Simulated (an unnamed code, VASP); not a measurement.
**CaAuC4N4 in VASP and in the unnamed code**

Contents of INCAR:

```
SYSTEM = CaAuC4N4
  PREC = Accurate
  ENCUT = 600
  EDIFF = 1E-6
  ISMEAR = 0
  SIGMA = 0.1
  LREAL = .FALSE.
  LASPH = .TRUE.
  NELM = 80
  ALGO = Normal
  ISIF = 3
  LWAVE = .FALSE.
  LCHARG = .FALSE.
  GGA = PE
  IBRION = 2
  NSW = 90
  EDIFFG = -0.04
```

Contents of KPOINTS:

```
regular mesh
0
G
  4 4 4
  0 0 0
```

File POSCAR:

```
CaAuC4N4
1.0
    6.1164487500      0.0000000000      0.0000000000
    0.0000000000      6.1164487500      0.0000000000
    0.0000000000      0.0000000000      6.1164487500
Ca C Au N
1 4 1 4
Direct
    0.5000000000      0.5000000000      0.5000000000
    0.1809514800      0.1809514800      0.1809514800
    0.1809514800      0.8190485200      0.8190485200
    0.8190485200      0.1809514800      0.8190485200
    0.8190485200      0.8190485200      0.1809514800
    0.0000000000      0.0000000000      0.0000000000
    0.2913913500      0.2913913500      0.2913913500
    0.2913913500      0.7086086500      0.7086086500
    0.7086086500      0.2913913500      0.7086086500
    0.7086086500      0.7086086500      0.2913913500
```

Input for the unnamed code:

```yaml
crystal:
  lattice:
    - [6.11644875, 0.0, 0.0]
    - [0.0, 6.11644875, 0.0]
    - [0.0, 0.0, 6.11644875]
  atoms:
    - { symbol: Ca, position: [0.5, 0.5, 0.5] }
    - { symbol: C, position: [0.18095148, 0.18095148, 0.18095148] }
    - { symbol: C, position: [0.18095148, 0.81904852, 0.81904852] }
    - { symbol: C, position: [0.81904852, 0.18095148, 0.81904852] }
    - { symbol: C, position: [0.81904852, 0.81904852, 0.18095148] }
    - { symbol: Au, position: [0.0, 0.0, 0.0] }
    - { symbol: "N", position: [0.29139135, 0.29139135, 0.29139135] }
    - { symbol: "N", position: [0.29139135, 0.70860865, 0.70860865] }
    - { symbol: "N", position: [0.70860865, 0.29139135, 0.70860865] }
    - { symbol: "N", position: [0.70860865, 0.70860865, 0.29139135] }
basis:
  ecutwfc: 420
kpoints:
  mp_grid: { grid: [4, 4, 4] }
hamiltonian:
  xc: pbe
scf:
  occupations: { method: gaussian, width: 0.1 }
  lower_state_search: "off"
output:
  forces: true
  stress: true
  eigenvalues: true
relax:
  adjacent_minimum: "off"
  f_tol: 0.04
  max_steps: 70
  cell: { stress_tol: 0.4 }
```

Alike in both runs: task relaxation of cell and atoms; functional PBE; k mesh 4 × 4 × 4; occupations gaussian, width 0.1 eV; no spin polarisation.

```csv
,VASP,unnamed code
version,VASP 6.6.1,unnamed code
potentials or method,"VASP PAW PBE potentials, release 64 (Ca_sv, C, Au, N), cutoff 600 eV","scalar-relativistic, plane waves, PAW"
valence electrons in the cell,57,65
```

|  | VASP | unnamed code | unnamed code less VASP |
| --- | --- | --- | --- |
| relaxed volume (Å³/atom) | 27.24 | 27.16 | -0.078 |
| relaxed length of the cell vector where the two differ most in proportion (Å) | 6.483 | 6.476 | -0.0062 |

VASP's potentials hold 57 valence electrons a cell and the unnamed code's 65, so a difference there can come from the potentials and not from the codes.

Spin-orbit coupling is off throughout. Noted on VASP's run: the standard files for N, O and F lose accuracy on very short bonds; the volume moved by over 15 %.

Time and hardware:

- unnamed code: 82 s of wall time on 1 thread of an Arm Neoverse V2, started by `dft run input.yaml --threads 1 --pin off --max-ram 2560MiB --backend cpu --events-out ev --progress --plain --runs-dir out`.

Each time is that of a single run on a host shared with other jobs, which can slow it. The unnamed code's time covers its whole relaxation, of 8 steps. The unnamed code was a development build. These times show the scale of the cost.
